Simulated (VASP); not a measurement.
# CsAg2 (P1) in VASP: relaxation of cell and atoms with PBE

Aim: the relaxation of cell and atoms of CsAg2 with PBE.

All numbers are computed with VASP 6.6.1; they aren't measurements. Logs are shortened: lines on timing, memory, paths and dates and some standing lists are left out, and cuts for length are marked.

### Step 1. The cell of the first run

The typed cell holds 6 atoms: a = 4.778 Å, b = 4.751 Å, c = 10.651 Å, α = 90.48°, β = 91.71°, γ = 118.83°.

### Step 2. Relaxation of cell and atoms, PBE

Input file INCAR:

```
SYSTEM = CsAg2
PREC = Accurate
ENCUT = 600
EDIFF = 1E-6
ISMEAR = 0
SIGMA = 0.2
LREAL = .FALSE.
LASPH = .TRUE.
NELM = 100
ALGO = Fast
ISIF = 3
LWAVE = .FALSE.
LCHARG = .FALSE.
GGA = PE
IBRION = 2
NSW = 80
EDIFFG = -0.025
LUSENCCL = .FALSE.
```

Input file KPOINTS:

```
Automatic mesh
0
G
  6 6 2
  0 0 0
```

Input file POSCAR:

```
CsAg2
1.0
    4.7769883272      0.0558445654     -0.0705752504
   -2.3401313458      4.1350681125     -0.0193355990
   -0.1589496385     -0.1420541140     10.6488756136
Cs Ag
2 4
Direct
   -0.0025901622      1.0044605530      0.2459396712
   -0.0212895707      1.0044058282      0.7529064024
    0.3448698477      0.6674443374      0.0061292782
    0.3398350850      0.6614184504      0.5001144111
    0.6754602942      0.3369637834      0.4948995712
    0.6637145060      0.3253070476      1.0000106660
```

Potentials or basis: VASP PAW PBE potentials, release 64 (Cs_sv, Ag).

Run with:

```bash
cat potpaw_PBE.64/Cs_sv/POTCAR potpaw_PBE.64/Ag/POTCAR > POTCAR
mpirun -np 1 vasp_std > vasp.out
```

OUTCAR:

```text
SYSTEM = CsAg2
   PREC = Accurate
   ENCUT = 600
   EDIFF = 1E-6
   ISMEAR = 0
   LREAL = .FALSE.
   LASPH = .TRUE.
   NELM = 100
   ISIF = 3
   GGA = PE
   IBRION = 2
   NSW = 80
   EDIFFG = -0.025

 ion  position               nearest neighbor table
   1  0.997  0.004  0.246-
   2  0.979  0.004  0.753-
   3  0.345  0.667  0.006-   6 2.71   6 2.74   6 2.85
   4  0.340  0.661  0.500-   5 2.71   5 2.78   5 2.81
   5  0.675  0.337  0.495-   4 2.71   4 2.78   4 2.81
   6  0.664  0.325  0.000-   3 2.71   3 2.74   3 2.85

  LATTYP: Found a triclinic cell.
 ALAT       =     4.8487219948
 B/A-ratio  =     0.9799190946
 C/A-ratio  =     2.1966631980
 COS(alpha) =     0.0083258256
 COS(beta)  =     0.0375674144
 COS(gamma) =     0.5047696003

  Lattice vectors:

 A1 = (  -2.4368569814,  -4.1909126779,   0.0899108494)
 A2 = (   2.3401313458,  -4.1350681125,   0.0193355990)
 A3 = (  -0.1589496385,  -0.1420541140,  10.6488756136)

Analysis of symmetry for initial positions (statically):
=====================================================================
 Subroutine PRICEL returns:
 Original cell was already a primitive cell.

 Routine SETGRP: Setting up the symmetry group for a
 triclinic supercell.

 Subroutine GETGRP returns: Found  1 space group operations
 (whereof  1 operations were pure point group operations)
 out of a pool of  2 trial point group operations.

The static configuration has the point symmetry C_1 .

Analysis of symmetry for dynamics (positions and initial velocities):
=====================================================================
 Subroutine PRICEL returns:
 Original cell was already a primitive cell.

 Routine SETGRP: Setting up the symmetry group for a
 triclinic supercell.

 Subroutine GETGRP returns: Found  1 space group operations
 (whereof  1 operations were pure point group operations)
 out of a pool of  2 trial point group operations.

The dynamic configuration has the point symmetry C_1 .

 Subroutine INISYM returns: Found  1 space group operations
 (whereof  1 operations are pure point group operations),
 and found     1 'primitive' translations

----------------------------------------------------------------------------------------

                                     Primitive cell

  volume of cell :     211.6579

  direct lattice vectors                    reciprocal lattice vectors
     4.776988327  0.055844565 -0.070575250     0.208029454  0.117750577  0.004675908
    -2.340131346  4.135068112 -0.019335599    -0.002762270  0.240285548  0.003164136
    -0.158949638 -0.142054114 10.648875614     0.001373696  0.001216686  0.093943363

  length of vectors
     4.777836012  4.751355267 10.651009163     0.239088511  0.240322255  0.093961283

  position of ions in fractional coordinates (direct lattice)
     0.997409838  0.004460553  0.245939671
     0.978710429  0.004405828  0.752906402
     0.344869848  0.667444337  0.006129278
     0.339835085  0.661418450  0.500114411
     0.675460294  0.336963783  0.494899571
     0.663714506  0.325307048  0.000010666

  ion indices of the primitive-cell ions
   primitive index   ion index
                 1           1
                 2           2
                 3           3
                 4           4
                 5           5
                 6           6

----------------------------------------------------------------------------------------

 KPOINTS: Automatic mesh

Automatic generation of k-mesh.
 Grid dimensions read from file:
 generate k-points for:    6    6    2

 Generating k-lattice:

  Cartesian coordinates                     Fractional coordinates (reciprocal lattice)
     0.034671576  0.019625096  0.000779318     0.166666667 -0.000000000  0.000000000
    -0.000460378  0.040047591  0.000527356    -0.000000000  0.166666667  0.000000000
     0.000686848  0.000608343  0.046971681    -0.000000000 -0.000000000  0.500000000

  Length of vectors
     0.039848085  0.040053709  0.046980642

  Shift w.r.t. Gamma in fractional coordinates (k-lattice)
     0.000000000  0.000000000  0.000000000

 Subroutine IBZKPT returns following result:
 ===========================================

 Found     40 irreducible k-points:

 Following reciprocal coordinates:
            Coordinates               Weight
  0.000000  0.000000  0.000000      1.000000
  0.166667  0.000000  0.000000      2.000000
  0.333333  0.000000  0.000000      2.000000
  0.500000  0.000000  0.000000      1.000000
  0.000000  0.166667  0.000000      2.000000
  0.166667  0.166667  0.000000      2.000000
[... 16 lines left out ...]
  0.333333  0.000000  0.500000      2.000000
  0.500000  0.000000  0.500000      1.000000
 [... further k-points ...]
   k-points           NKPTS =     40   k-points in BZ     NKDIM =     40   number of bands    NBANDS=     37
   number of dos      NEDOS =    301   number of ions     NIONS =      6
   total plane-waves  NPLWV = 144000
   dimension x,y,z NGX =    40 NGY =   40 NGZ =   90
   dimension x,y,z NGXF=    80 NGYF=   80 NGZF=  180
   ions per type =               2   4
   NGX,Y,Z   is equivalent  to a cutoff of  13.92, 14.00, 14.05 a.u.
   NGXF,Y,Z  is equivalent  to a cutoff of  27.84, 27.99, 28.10 a.u.
 SYSTEM =  CsAg2
   PREC   = accura    normal or accurate (medium, high low for compatibility)
   ISTART =      0    job   : 0-new  1-cont  2-samecut
   ICHARG =      2    charge: 1-file 2-atom 10-const
   ISPIN  =      1    spin polarized calculation?
   LNONCOLLINEAR =      F non collinear calculations
   LSORBIT =      F    spin-orbit coupling
   LASPH  =      T    aspherical Exc in radial PAW
   ENCUT  =  600.0 eV  44.10 Ry    6.64 a.u.   9.54  9.49 21.27*2*pi/ulx,y,z
   NELM   =    100;   NELMIN=  2; NELMDL= -5     # of ELM steps
   EDIFF  = 0.1E-05   stopping-criterion for ELM
   LREAL  =      F    real-space projection
   EDIFFG = -.3E-01   stopping-criterion for IOM
   NSW    =     80    number of steps for IOM
   IBRION =      2    ionic relax: 0-MD 1-quasi-New 2-CG
   NFREE  =      1    steps in history (QN), initial steepest desc. (CG)
   ISIF   =      3    stress and relaxation
   ISYM   =      2    0-nonsym 1-usesym 2-fastsym
   POTIM  = 0.5000    time-step for ionic-motion
   TEBEG  =    0.0;   TEEND  =   0.0 temperature during run
   PSTRESS=    0.0 pullay stress
   NELECT =      62.0000    total number of electrons
   NUPDOWN=      -1.0000    fix difference up-down
   EMIN   =  10.00;   EMAX   =-10.00  energy-range for DOS
   EFERMI =   0.00;   METHOD = LEGACY
   ISMEAR =     0;   SIGMA  =   0.20  broadening in eV -4-tet -1-fermi 0-gaus
   EFERMI_NEDOS =   21; number of points for ismear=-14 and -15
   IALGO  =     68    algorithm
   IMIX   =      4    mixing-type and parameters
     AMIX     =   0.40;   BMIX     =  1.00
     AMIX_MAG =   1.60;   BMIX_MAG =  1.00
  volume/ion in A,a.u.               =      35.28       238.06
  Fermi-wavevector in a.u.,A,eV,Ry     =   1.087245  2.054594 16.083456  1.182101
  Thomas-Fermi vector in A             =   2.223400
   LORBIT       =      0    0 simple, 1 ext, 2 COOP (PROOUT), +10 PAW based schemes
   GGA     = PE    functional components
   LHFCALC =     F    Hartree Fock is set to
   AEXX    =    0.0000 exact exchange contribution
   IVDW    =     0    specifies the selected vdW correction
   LEPSILON=     F    determine dielectric tensor
   LRPA    =     F    only Hartree local field effects (RPA)
 conjugate gradient relaxation of ions
 non-spin polarized calculation
 RMM-DIIS sequential band-by-band and
 Gauss-broadening in eV      SIGMA  =   0.20
  energy-cutoff  :      600.00
  volume of cell :      211.66
 maximum number of plane-waves:      7107
 NGX is ok and might be reduce to    40
   NGX = 19   NGY = 19   NGZ = 43

--------------------------------------- Ionic step        1  -------------------------------------------

 number of electron      62.0000001 magnetization

 Free energy of the ion-electron system (eV)
  ---------------------------------------------------
  ext. energy  EPLUGINS =         0.00000000
  ---------------------------------------------------
  free energy    TOTEN  =       -12.05512618 eV

  energy without entropy =      -12.03642379  energy(sigma->0) =      -12.04577498

------------------------ aborting loop because EDIFF is reached ----------------------------------------

  FORCE on cell =-STRESS in cart. coord.  units (eV):
  Direction    XX          YY          ZZ          XY          YZ          ZX
  --------------------------------------------------------------------------------------
  -------------------------------------------------------------------------------------
  Total        1.5995190      1.2239404      1.2222711     -0.7170019      0.3392679      0.3297579
  in kB       12.1078067      9.2648067      9.2521708     -5.4274570      2.5681411      2.4961535
  external PRESSURE =      10.2082614 kB  Pullay stress =       0.0000000 kB
[... 101 lines left out ...]
  FREE ENERGIE OF THE ION-ELECTRON SYSTEM (eV)
  ---------------------------------------------------
  free  energy   TOTEN  =       -12.1115485472 eV

  energy  without entropy=      -12.0936944891  energy(sigma->0) =      -12.10262152

[... ionic steps 4 to 10 ...]

--------------------------------------- Ionic step       11  -------------------------------------------

 number of electron      61.9999999 magnetization

------------------------ aborting loop because EDIFF is reached ----------------------------------------

  FORCE on cell =-STRESS in cart. coord.  units (eV):
  Direction    XX          YY          ZZ          XY          YZ          ZX
  --------------------------------------------------------------------------------------
  -------------------------------------------------------------------------------------
  Total        0.0913681      0.1039367      0.0191285     -0.0436253     -0.0413145     -0.0474738
  in kB        0.6600215      0.7508143      0.1381795     -0.3151388     -0.2984463     -0.3429395
  external PRESSURE =       0.5163384 kB  Pullay stress =       0.0000000 kB
[... 65 lines left out ...]
  energy  without entropy=      -12.1145419705  energy(sigma->0) =      -12.12326493

--------------------------------------- Ionic step       13  -------------------------------------------

 number of electron      61.9999996 magnetization

 Free energy of the ion-electron system (eV)
  ---------------------------------------------------
  ext. energy  EPLUGINS =         0.00000000
  ---------------------------------------------------
  free energy    TOTEN  =       -12.13279113 eV

  energy without entropy =      -12.11548924  energy(sigma->0) =      -12.12414019

 E-fermi :   2.7313     XC(G=0):  -8.3617

 val. band max:        2.6925768110   @ k =   0.1667   0.0000   0.0000
 cond. band min:       3.0757578613   @ k =  -0.3333   0.3333   0.5000
 fundamental gap:      0.3831810503
 Fermi energy:         2.7313150711

 k-point     1 :       0.0000    0.0000    0.0000
  band No.  band energies     occupation
      1     -19.5980      2.00000
      2     -19.5823      2.00000
      3      -6.5483      2.00000
      4      -6.3708      2.00000
      5      -6.3492      2.00000
      6      -6.3486      2.00000
[... 949 lines left out ...]
     36       5.0285      0.00000
     37       5.1258      0.00000

 [... further k-points ...]

------------------------ aborting loop because EDIFF is reached ----------------------------------------

  FORCE on cell =-STRESS in cart. coord.  units (eV):
  Direction    XX          YY          ZZ          XY          YZ          ZX
  --------------------------------------------------------------------------------------
  -------------------------------------------------------------------------------------
  Total       -0.0330128     -0.0222342      0.0231261      0.0318619     -0.0226519     -0.0276262
  in kB       -0.2379249     -0.1602433      0.1666709      0.2296304     -0.1632530     -0.1991034
  external PRESSURE =      -0.0771658 kB  Pullay stress =       0.0000000 kB
[... 21 lines left out ...]
  FREE ENERGIE OF THE ION-ELECTRON SYSTEM (eV)
  ---------------------------------------------------
  free  energy   TOTEN  =       -12.1327911331 eV

  energy  without entropy=      -12.1154892373  energy(sigma->0) =      -12.12414019

 reached required accuracy - stopping structural energy minimisation
```

It took 35 min on 1 × NVIDIA H100 80GB with 1 thread of Intel Xeon Platinum 8481C at 2.70GHz (Sapphire Rapids), shared host; peak memory 1.5 GiB.

Results:

```
Free energy                           : -12.1328 eV
Relaxed volume                        : 37.05 Å³/atom
Relaxed cell                          : a = 4.857 Å, b = 4.857 Å, c = 10.889 Å, α = 89.98°, β = 89.87°, γ = 120.07°
Space group after relaxing (to 0.1 Å) : P6/mmm (No. 191)
Energy gained by relaxing             : 12.9 meV/atom
Ionic steps                           : 13
Pressure after relaxing               : 0.0 GPa
Largest force after relaxing          : 0.022 eV/Å
Band gap on the k mesh                : zero (bands 31 and 32 overlap by 2.05 eV)
```

Forces on the atoms (eV/Å):
```
Cs  -0.005 -0.002 -0.015
Cs   0.019 -0.001  0.010
Ag  -0.002 -0.008  0.004
Ag   0.005  0.012  0.014
Ag  -0.016 -0.013  0.000
Ag  -0.002  0.013 -0.013
```

Step by step:
```
step  energy change (eV)  largest force (eV/Å)  pressure (GPa)  volume (Å³)
   1              0.0000                0.3276            1.02       211.66
   2             -0.0480                0.1851            0.30       218.61
   3             -0.0564                0.1195           -0.12       223.42
   4             -0.0624                0.0993           -0.08       223.07
   5             -0.0689                0.0881            0.00       222.45
   6             -0.0660                0.1606            0.21       221.15
   7             -0.0703                0.0819            0.08       222.03
   8             -0.0730                0.0690           -0.02       222.91
   9             -0.0739                0.0590           -0.09       223.70
  10             -0.0757                0.0483           -0.03       222.85
  11             -0.0768                0.0352            0.05       221.79
  12             -0.0769                0.0318            0.07       221.49
  13             -0.0777                0.0217           -0.01       222.31
```

Final structure:
```yaml
crystal:
  lattice:
    - [4.85676, -0.00298, 0.00534]
    - [-2.43091, 4.20491, 0.00089]
    - [0.01233, 0.01004, 10.88942]
  atoms:
    - { symbol: Cs, position: [0.00224, 0.00047, 0.25066] }
    - { symbol: Cs, position: [0.99528, 0.00031, 0.74957] }
    - { symbol: Ag, position: [0.33283, 0.66590, 0.00008] }
    - { symbol: Ag, position: [0.33486, 0.66679, 0.49904] }
    - { symbol: Ag, position: [0.66920, 0.33462, 0.49973] }
    - { symbol: Ag, position: [0.66559, 0.33191, 0.00092] }
```

Caveat: spin-orbit coupling is left out, which moves the levels of the heavy elements.

The gap in the log of VASP goes by the Fermi energy; the results here count the filled bands.